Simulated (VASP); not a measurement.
# AlAs (F-43m) in VASP: notebook, part 2 of 2

VASP 6.6.1.

### Step 3. Single point, PBE exchange alone

This run uses another cell than the first one, of 22.22 Å³/atom, 0.961 times its volume.

Contents of INCAR:

```
SYSTEM = AlAs
  PREC = Accurate
  ENCUT = 500
  EDIFF = 1E-6
  ISMEAR = -1
  SIGMA = 0.05
  LREAL = .False.
  LASPH = .True.
  NELM = 120
  ALGO = Normal
  ISIF = 2
  LWAVE = .False.
  LCHARG = .False.
  GGA = PE
  ALDAC = 0.0
  AGGAC = 0.0
  NBANDS = 11
  GGA_COMPAT = .False.
```

Contents of KPOINTS:

```
Automatic mesh
0
Gamma
  8 8 8
  0 0 0
```

Contents of POSCAR:

```
AlAs
1.0
    0.0000000000      2.8114034545      2.8114034545
    2.8114034545      0.0000000000      2.8114034545
    2.8114034545      2.8114034545      0.0000000000
As Al
1 1
Direct
    0.7500000000      0.7500000000      0.7500000000
    0.0000000000      0.0000000000      0.0000000000
```

Potentials or basis: VASP PAW PBE potentials, release 64 (As, Al).

The run is started by

```
$ cat potpaw_PBE.64/As/POTCAR potpaw_PBE.64/Al/POTCAR > POTCAR
$ mpirun -np 1 vasp_std > vasp.out
```

OUTCAR:

```text
SYSTEM = AlAs
   PREC = Accurate
   ENCUT = 500
   EDIFF = 1E-6
   ISMEAR = -1
   LREAL = .False.
   LASPH = .True.
   NELM = 120
   ISIF = 2
   GGA = PE

 ion  position               nearest neighbor table
   1  0.750  0.750  0.750-   2 2.43   2 2.43   2 2.43   2 2.43
   2  0.000  0.000  0.000-   1 2.43   1 2.43   1 2.43   1 2.43

  LATTYP: Found a face centered cubic cell.
 ALAT       =     5.6228069090

  Lattice vectors:

 A1 = (   0.0000000000,   2.8114034545,   2.8114034545)
 A2 = (   2.8114034545,   0.0000000000,   2.8114034545)
 A3 = (   2.8114034545,   2.8114034545,   0.0000000000)

Analysis of symmetry for initial positions (statically):
=====================================================================
 Subroutine PRICEL returns:
 Original cell was already a primitive cell.

 Routine SETGRP: Setting up the symmetry group for a
 face centered cubic supercell.

 Subroutine GETGRP returns: Found 24 space group operations
 (whereof 24 operations were pure point group operations)
 out of a pool of 48 trial point group operations.

The static configuration has the point symmetry T_d .

Analysis of symmetry for dynamics (positions and initial velocities):
=====================================================================
 Subroutine PRICEL returns:
 Original cell was already a primitive cell.

 Routine SETGRP: Setting up the symmetry group for a
 face centered cubic supercell.

 Subroutine GETGRP returns: Found 24 space group operations
 (whereof 24 operations were pure point group operations)
 out of a pool of 48 trial point group operations.

The dynamic configuration has the point symmetry T_d .

 Subroutine INISYM returns: Found 24 space group operations
 (whereof 24 operations are pure point group operations),
 and found     1 'primitive' translations

----------------------------------------------------------------------------------------

                                     Primitive cell

  volume of cell :      44.4426

  direct lattice vectors                    reciprocal lattice vectors
     0.000000000  2.811403455  2.811403455    -0.177847117  0.177847117  0.177847117
     2.811403455  0.000000000  2.811403455     0.177847117 -0.177847117  0.177847117
     2.811403455  2.811403455  0.000000000     0.177847117  0.177847117 -0.177847117

  length of vectors
     3.975924895  3.975924895  3.975924895     0.308040243  0.308040243  0.308040243

  position of ions in fractional coordinates (direct lattice)
     0.750000000  0.750000000  0.750000000
     0.000000000  0.000000000  0.000000000

  ion indices of the primitive-cell ions
   primitive index   ion index
                 1           1
                 2           2

----------------------------------------------------------------------------------------

 KPOINTS: Automatic mesh

Automatic generation of k-mesh.
 Grid dimensions read from file:
 generate k-points for:    8    8    8

 Generating k-lattice:

  Cartesian coordinates                     Fractional coordinates (reciprocal lattice)
    -0.022230890  0.022230890  0.022230890     0.125000000  0.000000000  0.000000000
     0.022230890 -0.022230890  0.022230890     0.000000000  0.125000000  0.000000000
     0.022230890  0.022230890 -0.022230890     0.000000000  0.000000000  0.125000000

  Length of vectors
     0.038505030  0.038505030  0.038505030

  Shift w.r.t. Gamma in fractional coordinates (k-lattice)
     0.000000000  0.000000000  0.000000000

 Subroutine IBZKPT returns following result:
 ===========================================

 Found     29 irreducible k-points:

 Following reciprocal coordinates:
            Coordinates               Weight
  0.000000  0.000000  0.000000      1.000000
  0.125000  0.000000  0.000000      8.000000
  0.250000  0.000000  0.000000      8.000000
  0.375000  0.000000  0.000000      8.000000
  0.500000  0.000000  0.000000      4.000000
  0.125000  0.125000  0.000000      6.000000
[... 16 lines left out ...]
  0.500000  0.250000  0.125000     48.000000
 -0.375000  0.250000  0.125000     24.000000
 [... further k-points ...]
   k-points           NKPTS =     29   k-points in BZ     NKDIM =     29   number of bands    NBANDS=     11
   number of dos      NEDOS =    301   number of ions     NIONS =      2
   total plane-waves  NPLWV =  27000
   dimension x,y,z NGX =    30 NGY =   30 NGZ =   30
   dimension x,y,z NGXF=    60 NGYF=   60 NGZF=   60
   ions per type =               1   1
   NGX,Y,Z   is equivalent  to a cutoff of  12.54, 12.54, 12.54 a.u.
   NGXF,Y,Z  is equivalent  to a cutoff of  25.09, 25.09, 25.09 a.u.
 SYSTEM =  AlAs
   PREC   = accura    normal or accurate (medium, high low for compatibility)
   ISTART =      0    job   : 0-new  1-cont  2-samecut
   ICHARG =      2    charge: 1-file 2-atom 10-const
   ISPIN  =      1    spin polarized calculation?
   LNONCOLLINEAR =      F non collinear calculations
   LSORBIT =      F    spin-orbit coupling
   LASPH  =      T    aspherical Exc in radial PAW
   ENCUT  =  500.0 eV  36.75 Ry    6.06 a.u.   7.25  7.25  7.25*2*pi/ulx,y,z
   NELM   =    120;   NELMIN=  2; NELMDL= -5     # of ELM steps
   EDIFF  = 0.1E-05   stopping-criterion for ELM
   LREAL  =      F    real-space projection
   EDIFFG = 0.1E-04   stopping-criterion for IOM
   NSW    =      0    number of steps for IOM
   IBRION =     -1    ionic relax: 0-MD 1-quasi-New 2-CG
   NFREE  =      0    steps in history (QN), initial steepest desc. (CG)
   ISIF   =      2    stress and relaxation
   ISYM   =      2    0-nonsym 1-usesym 2-fastsym
   POTIM  = 0.5000    time-step for ionic-motion
   TEBEG  =    0.0;   TEEND  =   0.0 temperature during run
   PSTRESS=    0.0 pullay stress
   NELECT =       8.0000    total number of electrons
   NUPDOWN=      -1.0000    fix difference up-down
   EMIN   =  10.00;   EMAX   =-10.00  energy-range for DOS
   EFERMI =   0.00;   METHOD = LEGACY
   ISMEAR =    -1;   SIGMA  =   0.05  broadening in eV -4-tet -1-fermi 0-gaus
   EFERMI_NEDOS =   21; number of points for ismear=-14 and -15
   IALGO  =     38    algorithm
   IMIX   =      4    mixing-type and parameters
     AMIX     =   0.40;   BMIX     =  1.00
     AMIX_MAG =   1.60;   BMIX_MAG =  1.00
  volume/ion in A,a.u.               =      22.22       149.96
  Fermi-wavevector in a.u.,A,eV,Ry     =   0.924354  1.746776 11.625230  0.854430
  Thomas-Fermi vector in A             =   2.050091
   LORBIT       =      0    0 simple, 1 ext, 2 COOP (PROOUT), +10 PAW based schemes
   GGA     = PE    functional components
   LHFCALC =     F    Hartree Fock is set to
   AEXX    =    0.0000 exact exchange contribution
   IVDW    =     0    specifies the selected vdW correction
   LEPSILON=     F    determine dielectric tensor
   LRPA    =     F    only Hartree local field effects (RPA)
 non-spin polarized calculation
  energy-cutoff  :      500.00
  volume of cell :       44.44
 maximum number of plane-waves:      1158
 NGX is ok and might be reduce to    30
   NGX = 15   NGY = 15   NGZ = 15

 number of electron       8.0000001 magnetization

 Free energy of the ion-electron system (eV)
  ---------------------------------------------------
  ext. energy  EPLUGINS =         0.00000000
  ---------------------------------------------------
  free energy    TOTEN  =        -6.55497572 eV

  energy without entropy =       -6.55497572  energy(sigma->0) =       -6.55497572

 E-fermi :   6.3309     XC(G=0):  -7.5063

 val. band max:        5.5072940141   @ k =   0.0000   0.0000   0.0000
 cond. band min:       7.1441705246   @ k =   0.5000   0.5000   0.0000
 fundamental gap:      1.6368765105
 Fermi energy:         6.3308898228

 k-point     1 :       0.0000    0.0000    0.0000
  band No.  band energies     occupation
      1      -6.4406      2.00000
      2       5.5073      2.00000
      3       5.5073      2.00000
      4       5.5073      2.00000
      5       7.8493      0.00000
      6       9.8996      0.00000
      7       9.8996      0.00000
      8       9.8996      0.00000
      9      14.6433      0.00000
     10      14.6433      0.00000
     11      14.7521      0.00000
[... 309 lines left out ...]
 k-point    24 :      -0.3750    0.2500    0.1250
  band No.  band energies     occupation
      1      -4.7254      2.00000
      2       0.2219      2.00000
      3       2.8195      2.00000
      4       3.9615      2.00000
      5       9.3353      0.00000
      6       9.9344      0.00000
      7      12.3437      0.00000
      8      13.3750      0.00000
      9      14.0717      0.00000
     10      16.7901      0.00000
     11      18.1148      0.00000

 [... further k-points ...]

------------------------ aborting loop because EDIFF is reached ----------------------------------------

  FORCE on cell =-STRESS in cart. coord.  units (eV):
  Direction    XX          YY          ZZ          XY          YZ          ZX
  --------------------------------------------------------------------------------------
  -------------------------------------------------------------------------------------
  Total        3.5046700      3.5046700      3.5046700     -0.0000000     -0.0000000      0.0000000
  in kB      126.3450387    126.3450387    126.3450387     -0.0000000     -0.0000000      0.0000000
  external PRESSURE =     126.3450387 kB  Pullay stress =       0.0000000 kB

 VOLUME and BASIS-vectors are now :
 -----------------------------------------------------------------------------
  energy-cutoff  :      500.00
  volume of cell :       44.44
      direct lattice vectors                 reciprocal lattice vectors
     0.000000000  2.811403455  2.811403455    -0.177847117  0.177847117  0.177847117
     2.811403455  0.000000000  2.811403455     0.177847117 -0.177847117  0.177847117
     2.811403455  2.811403455  0.000000000     0.177847117  0.177847117 -0.177847117

 POSITION                                       TOTAL-FORCE (eV/Angst)
 -----------------------------------------------------------------------------------
      4.21711      4.21711      4.21711         0.000000     -0.000000     -0.000000
      0.00000      0.00000      0.00000        -0.000000      0.000000      0.000000
 -----------------------------------------------------------------------------------
    total drift:                                0.000000      0.000000      0.000000

  FREE ENERGIE OF THE ION-ELECTRON SYSTEM (eV)
  ---------------------------------------------------
  free  energy   TOTEN  =        -6.5549757206 eV

  energy  without entropy=       -6.5549757187  energy(sigma->0) =       -6.55497572
```

It took 31 s on 1 thread of AMD EPYC 7R13, shared host; peak memory 0.14 GiB.

Results:

* Free energy: -6.5550 eV
* Pressure: 12.6 GPa
* Band gap on the k mesh: 1.64 eV, indirect (least direct gap 2.34 eV)

A k mesh can miss the band edges.

### Step 4. Single point, PBE exchange alone

This run uses another cell than the first one, of 22.67 Å³/atom, 0.980 times its volume.

Contents of INCAR:

```
  PREC = Accurate
  ENCUT = 500
  EDIFF = 1E-6
  ISMEAR = -1
  SIGMA = 0.05
  LREAL = False
  LASPH = True
  NELM = 120
  ALGO = Normal
  ISIF = 2
  LWAVE = False
  LCHARG = False
  GGA = PE
  ALDAC = 0.0
  AGGAC = 0.0
  NBANDS = 11
  GGA_COMPAT = False
```

Contents of KPOINTS:

```
regular mesh
0
Gamma
  8 8 8
```

Contents of POSCAR:

```
AlAs
1.0
    0.0000000000      2.8304000000      2.8304000000
    2.8304000000      0.0000000000      2.8304000000
    2.8304000000      2.8304000000      0.0000000000
As Al
1 1
Direct
    0.7500000000      0.7500000000      0.7500000000
    0.0000000000      0.0000000000      0.0000000000
```

The run is started by

```
$ cat potpaw_PBE.64/As/POTCAR potpaw_PBE.64/Al/POTCAR > POTCAR
$ mpirun -np 1 vasp_std > vasp.out
```

Run time: 33 s. Hardware: 1 thread of AMD EPYC 7R13, shared host; peak memory 0.14 GiB.

It converged, with:

* Free energy: -6.6210 eV
* Pressure: 10.7 GPa
* Band gap on the k mesh: 1.67 eV, indirect (least direct gap 2.17 eV)

Levels at points of the mesh, in eV from the valence-band top:
| k point | band 1 | band 2 | band 3 | band 4 | band 5 | band 6 | band 7 | band 8 |
| --- | --- | --- | --- | --- | --- | --- | --- | --- |
| (0.00, 0.00, 0.00) | -11.83 | 0.00 | 0.00 | 0.00 | 2.17 | 4.36 | 4.36 | 4.36 |
| (0.50, 0.00, 0.00) | -10.43 | -5.50 | -0.82 | -0.82 | 2.24 | 4.79 | 4.79 | 8.08 |
| (0.50, 0.50, 0.00) | -9.89 | -5.40 | -2.14 | -2.14 | 1.67 | 2.42 | 10.41 | 10.41 |

A k mesh can miss the band edges.

### Step 5. The runs side by side

```csv
level,cell,gap on the mesh (eV),pressure (GPa)
RPBE+D4,"a = 4.029 Å, angles 60.0°, 2 atoms",1.55,-2.3
PBE exchange alone,"a = 3.976 Å, angles 60.0°, 2 atoms",1.64,12.6
PBE exchange alone,"a = 4.003 Å, angles 60.0°, 2 atoms",1.67,10.7
```

Alike in all rows: task single point; potentials or basis VASP PAW PBE potentials, release 64 (As, Al); no spin polarisation; k mesh 8 × 8 × 8; cutoff (eV) 500; smearing fermi-dirac 0.05 eV.

Caveats: the PAW data sets were made with another functional, which shifts forces and pressure a little (some runs).

Absolute energies hang on the potentials; compare differences alone.
